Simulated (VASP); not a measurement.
# Zr in VASP: single point with PBE+D3(BJ)

Aim: the single point of Zr with PBE+D3(BJ).

Program: VASP 6.6.1. These are calculated values, not measurements. Logs are shortened: lines on timing, memory, paths and dates and some standing lists are left out, and cuts for length are marked.

## Step 1: The cell of the first run

The cell holds a slab with vacuum, 8 atoms: a = 3.071 Å, b = 5.850 Å, c = 32.127 Å, α = 90.00°, β = 90.00°, γ = 90.00°.

## Step 2: Single point, PBE+D3(BJ)

INCAR

```
PREC = Accurate ; ENCUT = 400
EDIFF = 1E-6 ; ISMEAR = 1
SIGMA = 0.1 ; LREAL = False
LASPH = True ; NELM = 120
ALGO = Normal ; ISIF = 2
LWAVE = False ; LCHARG = True
LDIPOL = True ; IDIPOL = 3
DIPOL = 0.5 0.5 0.688 ; GGA = PE
IVDW = 12 ; LELF = True
LVHAR = True ; LVACPOTAV = True
NBANDS = 58 ; GGA_COMPAT = False
NELMDL = -8
```

KPOINTS

```
Automatic mesh
0
Gamma
  12 6 1
```

POSCAR

```
Zr
1.0
    3.0712601213      0.0000000000      0.0000000000
    0.0000000000      5.8504987885      0.0000000000
    0.0000000000      0.0000000000     32.1266383624
Zr
8
Direct
    0.0000000000      0.9841519126      0.5690662564
    0.5000000000      0.4746591220      0.5717869811
    0.0000000000      0.6928040052      0.6490966795
    0.5000000000      0.1886424084      0.6495363264
    0.0000000000      0.9694654191      0.7291826082
    0.5000000000      0.4648166995      0.7302301630
    0.0000000000      0.6742312940      0.8041601773
    0.5000000000      0.1663766254      0.8043847577
```

Potentials or basis: VASP PAW PBE potentials, release 64 (Zr_sv).

Run with:

```
$ cat potpaw_PBE.64/Zr_sv/POTCAR > POTCAR
$ mpirun -np 1 vasp_std > vasp.out
```

OUTCAR:

```text
PREC = Accurate
   ENCUT = 400
   EDIFF = 1E-6
   ISMEAR = 1
   LREAL = False
   LASPH = True
   NELM = 120
   ISIF = 2
   GGA = PE
   IVDW = 12
   NELMDL = -8
 IVDW          = 12

 ion  position               nearest neighbor table
   1  0.000  0.984  0.569-   3 3.08   4 3.24   4 3.24   2 3.26   2 3.26   2 3.35   2 3.35
   2  0.500  0.475  0.572-   4 3.01   3 3.19   3 3.19   1 3.26   1 3.26   1 3.35   1 3.35
   3  0.000  0.693  0.649-   5 3.04   1 3.08   2 3.19   2 3.19   4 3.28   4 3.28   6 3.31   6 3.31
                             4 3.33   4 3.33
   4  0.500  0.189  0.650-   2 3.01   6 3.05   1 3.24   1 3.24   5 3.25   5 3.25   3 3.28   3 3.28
                             3 3.33   3 3.33
   5  0.000  0.969  0.729-   7 2.96   3 3.04   8 3.09   8 3.09   4 3.25   4 3.25   6 3.28   6 3.28
                             6 3.33   6 3.33
   6  0.500  0.465  0.730-   8 2.95   4 3.05   7 3.08   7 3.08   5 3.28   5 3.28   3 3.31   3 3.31
                             5 3.33   5 3.33
   7  0.000  0.674  0.804-   5 2.96   6 3.08   6 3.08   8 3.26   8 3.26   8 3.34   8 3.34
   8  0.500  0.166  0.804-   6 2.95   5 3.09   5 3.09   7 3.26   7 3.26   7 3.34   7 3.34

  LATTYP: Found a simple orthorhombic cell.
 ALAT       =     3.0712601213
 B/A-ratio  =     1.9049180328
 C/A-ratio  =    10.4604094390

  Lattice vectors:

 A1 = (   3.0712601213,   0.0000000000,   0.0000000000)
 A2 = (   0.0000000000,   5.8504987885,   0.0000000000)
 A3 = (   0.0000000000,   0.0000000000,  32.1266383624)

Analysis of symmetry for initial positions (statically):
=====================================================================
 Subroutine PRICEL returns:
 Original cell was already a primitive cell.

 Routine SETGRP: Setting up the symmetry group for a
 simple orthorhombic supercell.

 Subroutine GETGRP returns: Found  2 space group operations
 (whereof  2 operations were pure point group operations)
 out of a pool of  8 trial point group operations.

The static configuration has the point symmetry C_1h.

Analysis of symmetry for dynamics (positions and initial velocities):
=====================================================================
 Subroutine PRICEL returns:
 Original cell was already a primitive cell.

 Routine SETGRP: Setting up the symmetry group for a
 simple orthorhombic supercell.

 Subroutine GETGRP returns: Found  2 space group operations
 (whereof  2 operations were pure point group operations)
 out of a pool of  8 trial point group operations.

The dynamic configuration has the point symmetry C_1h.

 Subroutine INISYM returns: Found  2 space group operations
 (whereof  2 operations are pure point group operations),
 and found     1 'primitive' translations

----------------------------------------------------------------------------------------

                                     Primitive cell

  volume of cell :     577.2644

  direct lattice vectors                    reciprocal lattice vectors
     3.071260121  0.000000000  0.000000000     0.325599253  0.000000000  0.000000000
     0.000000000  5.850498789  0.000000000     0.000000000  0.170925597  0.000000000
     0.000000000  0.000000000 32.126638362     0.000000000  0.000000000  0.031126817

  length of vectors
     3.071260121  5.850498789 32.126638362     0.325599253  0.170925597  0.031126817

  position of ions in fractional coordinates (direct lattice)
     0.000000000  0.984151913  0.569066256
     0.500000000  0.474659122  0.571786981
     0.000000000  0.692804005  0.649096679
     0.500000000  0.188642408  0.649536326
     0.000000000  0.969465419  0.729182608
     0.500000000  0.464816699  0.730230163
     0.000000000  0.674231294  0.804160177
     0.500000000  0.166376625  0.804384758

  ion indices of the primitive-cell ions
   primitive index   ion index
                 1           1
                 2           2
                 3           3
                 4           4
                 5           5
                 6           6
                 7           7
                 8           8

----------------------------------------------------------------------------------------

 KPOINTS: Automatic mesh

Automatic generation of k-mesh.
 Grid dimensions read from file:
 generate k-points for:   12    6    1

 Generating k-lattice:

  Cartesian coordinates                     Fractional coordinates (reciprocal lattice)
     0.027133271  0.000000000  0.000000000     0.083333333  0.000000000  0.000000000
     0.000000000  0.028487600  0.000000000     0.000000000  0.166666667  0.000000000
     0.000000000  0.000000000  0.031126817     0.000000000  0.000000000  1.000000000

  Length of vectors
     0.027133271  0.028487600  0.031126817

  Shift w.r.t. Gamma in fractional coordinates (k-lattice)
     0.000000000  0.000000000  0.000000000

 Subroutine IBZKPT returns following result:
 ===========================================

 Found     28 irreducible k-points:

 Following reciprocal coordinates:
            Coordinates               Weight
  0.000000  0.000000  0.000000      1.000000
  0.083333  0.000000  0.000000      2.000000
  0.166667  0.000000  0.000000      2.000000
  0.250000  0.000000  0.000000      2.000000
  0.333333  0.000000  0.000000      2.000000
  0.416667  0.000000  0.000000      2.000000
[... 16 lines left out ...]
  0.083333  0.500000  0.000000      2.000000
  0.166667  0.500000  0.000000      2.000000
 [... further k-points ...]
   k-points           NKPTS =     28   k-points in BZ     NKDIM =     28   number of bands    NBANDS=     58
   number of dos      NEDOS =    301   number of ions     NIONS =      8
   total plane-waves  NPLWV = 168000
   dimension x,y,z NGX =    20 NGY =   40 NGZ =  210
   dimension x,y,z NGXF=    40 NGYF=   80 NGZF=  420
   ions per type =               8
   NGX,Y,Z   is equivalent  to a cutoff of  10.83, 11.37, 10.87 a.u.
   NGXF,Y,Z  is equivalent  to a cutoff of  21.65, 22.73, 21.73 a.u.
 SYSTEM =  unknown system
   PREC   = accura    normal or accurate (medium, high low for compatibility)
   ISTART =      0    job   : 0-new  1-cont  2-samecut
   ICHARG =      2    charge: 1-file 2-atom 10-const
   ISPIN  =      1    spin polarized calculation?
   LNONCOLLINEAR =      F non collinear calculations
   LSORBIT =      F    spin-orbit coupling
   LASPH  =      T    aspherical Exc in radial PAW
   ENCUT  =  400.0 eV  29.40 Ry    5.42 a.u.   5.01  9.54 52.39*2*pi/ulx,y,z
   NELM   =    120;   NELMIN=  2; NELMDL= -8     # of ELM steps
   EDIFF  = 0.1E-05   stopping-criterion for ELM
   LREAL  =      F    real-space projection
   EDIFFG = 0.1E-04   stopping-criterion for IOM
   NSW    =      0    number of steps for IOM
   IBRION =     -1    ionic relax: 0-MD 1-quasi-New 2-CG
   NFREE  =      0    steps in history (QN), initial steepest desc. (CG)
   ISIF   =      2    stress and relaxation
   ISYM   =      2    0-nonsym 1-usesym 2-fastsym
   POTIM  = 0.5000    time-step for ionic-motion
   TEBEG  =    0.0;   TEEND  =   0.0 temperature during run
   PSTRESS=    0.0 pullay stress
   NELECT =      96.0000    total number of electrons
   NUPDOWN=      -1.0000    fix difference up-down
   EMIN   =  10.00;   EMAX   =-10.00  energy-range for DOS
   EFERMI =   0.00;   METHOD = LEGACY
   ISMEAR =     1;   SIGMA  =   0.10  broadening in eV -4-tet -1-fermi 0-gaus
   EFERMI_NEDOS =   21; number of points for ismear=-14 and -15
   IALGO  =     38    algorithm
   IMIX   =      4    mixing-type and parameters
     AMIX     =   0.40;   BMIX     =  1.00
     AMIX_MAG =   1.60;   BMIX_MAG =  1.00
  volume/ion in A,a.u.               =      72.16       486.95
  Fermi-wavevector in a.u.,A,eV,Ry     =   0.900272  1.701267 11.027377  0.810489
  Thomas-Fermi vector in A             =   2.023209
   LORBIT       =      0    0 simple, 1 ext, 2 COOP (PROOUT), +10 PAW based schemes
   GGA     = PE    functional components
   LHFCALC =     F    Hartree Fock is set to
   AEXX    =    0.0000 exact exchange contribution
   IVDW    =    12    specifies the selected vdW correction
   LEPSILON=     F    determine dielectric tensor
   LRPA    =     F    only Hartree local field effects (RPA)
 non-spin polarized calculation
 Methfessel and Paxton  Order N= 1 SIGMA  =   0.10
  energy-cutoff  :      400.00
  volume of cell :      577.26
 maximum number of plane-waves:     10574
   NGX = 11   NGY = 19   NGZ =105

 dipolmoment           0.000000      0.000000      0.067726 electrons x Angstroem

 number of electron      95.9999997 magnetization

 dipolmoment           0.000000      0.000000     -0.001516 electrons x Angstroem

 Free energy of the ion-electron system (eV)
  ---------------------------------------------------
  ext. energy  EPLUGINS =         0.00000000
  ---------------------------------------------------
  free energy    TOTEN  =       -64.40868306 eV

  energy without entropy =      -64.41096981  energy(sigma->0) =      -64.40944531

 E-fermi :   0.1149     XC(G=0):  -4.1780

 val. band max:        0.1099749213   @ k =   0.0833   0.1667   0.0000
 cond. band min:       0.1394222292   @ k =   0.1667   0.5000   0.0000
 fundamental gap:      0.0294473079
 Fermi energy:         0.1148623908

 k-point     1 :       0.0000    0.0000    0.0000
  band No.  band energies     occupation
      1     -48.8574      2.00000
      2     -48.7836      2.00000
      3     -48.7661      2.00000
      4     -48.7074      2.00000
      5     -48.4721      2.00000
      6     -48.3954      2.00000
[... 50 lines left out ...]
     57       1.6376     -0.00000
     58       1.7098     -0.00000

 k-point     2 :       0.0833    0.0000    0.0000
  band No.  band energies     occupation
      1     -48.8515      2.00000
      2     -48.7771      2.00000
      3     -48.7618      2.00000
      4     -48.7034      2.00000
      5     -48.4658      2.00000
      6     -48.3914      2.00000
[... 50 lines left out ...]
     57       1.4526     -0.00000
     58       1.4886     -0.00000
[... 1279 lines left out ...]
     57       1.7668     -0.00000
     58       1.8964     -0.00000

 k-point    24 :       0.1667    0.5000    0.0000
  band No.  band energies     occupation
      1     -48.8233      2.00000
      2     -48.7623      2.00000
      3     -48.7320      2.00000
      4     -48.7201      2.00000
      5     -48.4248      2.00000
      6     -48.4057      2.00000
[... 50 lines left out ...]
     57       1.6284     -0.00000
     58       1.7257     -0.00000

 [... further k-points ...]

------------------------ aborting loop because EDIFF is reached ----------------------------------------

 Edisp (eV)   -3.22502

 E8    (eV) :    -1.7099

  FORCE on cell =-STRESS in cart. coord.  units (eV):
  Direction    XX          YY          ZZ          XY          YZ          ZX
  --------------------------------------------------------------------------------------
  -------------------------------------------------------------------------------------
  Total      -3.69947    -7.74646    -2.11305     0.00000    -0.16226     0.00000
  in kB     -10.26774   -21.50004    -5.86470     0.00000    -0.45035     0.00000
  external pressure =      -12.54 kB  Pullay stress =        0.00 kB

 VOLUME and BASIS-vectors are now :
 -----------------------------------------------------------------------------
  energy-cutoff  :      400.00
  volume of cell :      577.26
      direct lattice vectors                 reciprocal lattice vectors
     3.071260121  0.000000000  0.000000000     0.325599253  0.000000000  0.000000000
     0.000000000  5.850498789  0.000000000     0.000000000  0.170925597  0.000000000
     0.000000000  0.000000000 32.126638362     0.000000000  0.000000000  0.031126817

 POSITION                                       TOTAL-FORCE (eV/Angst)
 -----------------------------------------------------------------------------------
      0.00000      5.75778     18.28219         0.000000     -0.050549      0.525183
      1.53563      2.77699     18.36959         0.000000      0.079901      0.370986
      0.00000      4.05325     20.85329         0.000000      0.047217     -0.529706
      1.53563      1.10365     20.86742         0.000000     -0.052496     -0.516949
      0.00000      5.67186     23.42619         0.000000     -0.038816      0.106780
      1.53563      2.71941     23.45984         0.000000      0.027146      0.000719
      0.00000      3.94459     25.83496         0.000000     -0.024941      0.008040
      1.53563      0.97339     25.84218         0.000000      0.012538      0.034947
 -----------------------------------------------------------------------------------
    total drift:                                0.000000      0.000042     -0.000172

  FREE ENERGIE OF THE ION-ELECTRON SYSTEM (eV)
  ---------------------------------------------------
  free  energy   TOTEN  =       -67.6337049595 eV

  energy  without entropy=      -67.6359917048  energy(sigma->0) =      -67.63446721

 vacuum level on the upper side and lower side of the slab         4.303         4.318
```

Run time: 53 min. Hardware: 1 thread of Intel Xeon 8259CL, shared host; peak memory 0.7 GiB.

What came out:

```yaml
Free_energy: -67.6337 eV
Largest_force: 0.532 eV/Å
Band_gap_on_the_k_mesh: zero (bands 48 and 49 overlap by 0.84 eV)
Dispersion_energy_per_atom: -0.403 eV
```

Forces in eV/Å, atoms in the order of the input:
```
Zr   0.000 -0.051  0.525
Zr   0.000  0.080  0.371
Zr   0.000  0.047 -0.530
Zr   0.000 -0.052 -0.517
Zr   0.000 -0.039  0.107
Zr   0.000  0.027  0.001
Zr   0.000 -0.025  0.008
Zr   0.000  0.013  0.035
```

The gap in the log of VASP goes by the Fermi energy; the results here count the filled bands.